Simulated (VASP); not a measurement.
Here is a VASP 6.6.1 calculation.

File INCAR:

```
SYSTEM = Ga2AsP
  PREC = Accurate
  ENCUT = 500
  EDIFF = 1E-6
  ISMEAR = 0
  SIGMA = 0.01
  LREAL = .False.
  LASPH = .True.
  NELM = 120
  ALGO = Normal
  ISIF = 2
  LWAVE = .False.
  LCHARG = .True.
  GGA = CA
  LELF = .True.
  LVHAR = .True.
  NBANDS = 26
  GGA_COMPAT = .False.
```

KPOINTS

```
regular mesh
0
Gamma
  4 4 2
  0 0 0
```

POSCAR

```
Ga2AsP
1.0
    3.9313280010      0.0000000000      0.0000000000
    0.0000000000      3.9313280010      0.0000000000
    0.0000000000      0.0000000000      5.5531814462
P Ga As
1 2 1
Direct
    0.0000000000      0.0000000000      0.0000000000
    0.0000000000      0.5000000000      0.7585251816
    0.5000000000      0.0000000000      0.2414748184
    0.5000000000      0.5000000000      0.5000000000
```

Potentials or basis: VASP PAW LDA potentials, release 64 (P, Ga_d, As).

Launch:

```console
$ cat potpaw_LDA.64/P/POTCAR potpaw_LDA.64/Ga_d/POTCAR potpaw_LDA.64/As/POTCAR > POTCAR
$ mpirun -np 1 vasp_std > vasp.out
```

**Question.** Estimate the pressure.

**Answer.** -2.3 GPa.

**Question.** Estimate the band gap on the k mesh.

**Answer.** 0.89 eV.

Forces in eV/Å, atoms in the order of the input:
```
P    0.000  0.000  0.000
Ga   0.000  0.000  0.016
Ga   0.000  0.000 -0.016
As   0.000  0.000  0.000
```

Caveat: the k points lie up to 0.57 Å⁻¹ apart. A k mesh can miss the band edges.

Time and hardware: the LDA single point behind this (4 atoms in its input) took 29 s of wall time on one MPI rank of Intel Xeon (Emerald Rapids). The host was shared with other jobs, which can slow a run.
